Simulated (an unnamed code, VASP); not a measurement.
# K3LuN2 in VASP and in the unnamed code

```
K Lu N
1.0
     4.53213    0.00000    0.00000
    -2.26607    3.92494    0.00000
     0.00000    0.00000    9.00378
K Lu N
3 1 2
Direct
  0.33333 0.66667 0.50000
  0.66667 0.33333 0.00000
  0.66667 0.33333 0.50000
  0.33333 0.66667 0.00000
  0.00000 0.00000 0.24507
  0.00000 0.00000 0.75493
```

Change from the starting cell: species swapped into the Eu2Ge3Au type (P-6m2, No. 187).

Alike in both runs: task relaxation of cell and atoms; functional PBE; k mesh 6 × 6 × 2; occupations gaussian, width 0.1 eV; no spin polarisation.

|  | VASP | unnamed code |
| --- | --- | --- |
| version | VASP 6.6.1 | unnamed code |
| potentials or method | VASP PAW PBE potentials, release 64 (K_sv, Lu, N), cutoff 600 eV | scalar-relativistic, plane waves, PAW |
| valence electrons in the cell | 62 | 62 |

The unnamed code gave:

| Quantity | Value |
| --- | --- |
| gap on the k mesh at the Fermi level, each at its own relaxed structure (eV) | 0.10 |
| relaxed volume (Å³/atom) | 19.34 |
| relaxed cell length with the largest relative difference (Å) | 4.438 |

Problem. What did VASP give for the same quantities?

Solution. gap on the k mesh at the Fermi level, each at its own relaxed structure (eV): 0.06; relaxed volume (Å³/atom): 19.53; relaxed cell length with the largest relative difference (Å): 4.457.

Spin-orbit coupling is off throughout. Noted on VASP's run: the volume moved by over 15 %.

Time and hardware:

- unnamed code: 48 s of wall time on 1 thread of an Intel Xeon 6975P-C (Granite Rapids), started by `dft run input.yaml --threads 1 --pin off --max-ram 2560MiB --backend cpu --events-out ev --progress --plain --runs-dir out`.

Each time is that of a single run on a host shared with other jobs, which can slow it. The unnamed code's time covers its whole relaxation, of 10 steps. The unnamed code was a development build. These times show the scale of the cost.
